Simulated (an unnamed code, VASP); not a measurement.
ZrC: VASP beside the unnamed code

```xyz
2
Lattice="0.0000 2.3650 2.3650 2.3650 0.0000 2.3650 2.3650 2.3650 0.0000" Properties=species:S:1:pos:R:3 pbc="T T T"
Zr    2.3650    2.3650    2.3650
C     0.0000    0.0000    0.0000
```

Alike in both runs: task electric field gradients; functional PBE; k mesh 12 × 12 × 12; occupations fermi-dirac, width 0.05 eV; no spin polarisation.

```csv
,VASP,unnamed code
version,VASP 6.6.1,unnamed code
potentials or method,"VASP PAW PBE potentials, release 64 (Zr_sv, C)","plane-wave PAW, scalar-relativistic"
plane-wave cutoff (eV),520,420
valence electrons in the cell,16,16
```

The unnamed code gave:

| Property | Result |
| --- | --- |
| pressure (GPa) | -2.9 |

**Question.** What did VASP give for the same quantities?

**Answer.** Pressure (GPa): -2.6.

Run times:

- unnamed code: 2.8 s of wall time on 1 thread of an Arm Neoverse V2, started by `dft run input.yaml --threads 1 --pin off --max-ram 3072MiB --backend cpu --events-out ev --progress --plain --runs-dir out`.

Each time is that of a single run on a host shared with other jobs, which can slow it. A time includes anything else that the run computed. The unnamed code was a development build. These times show the scale of the cost.
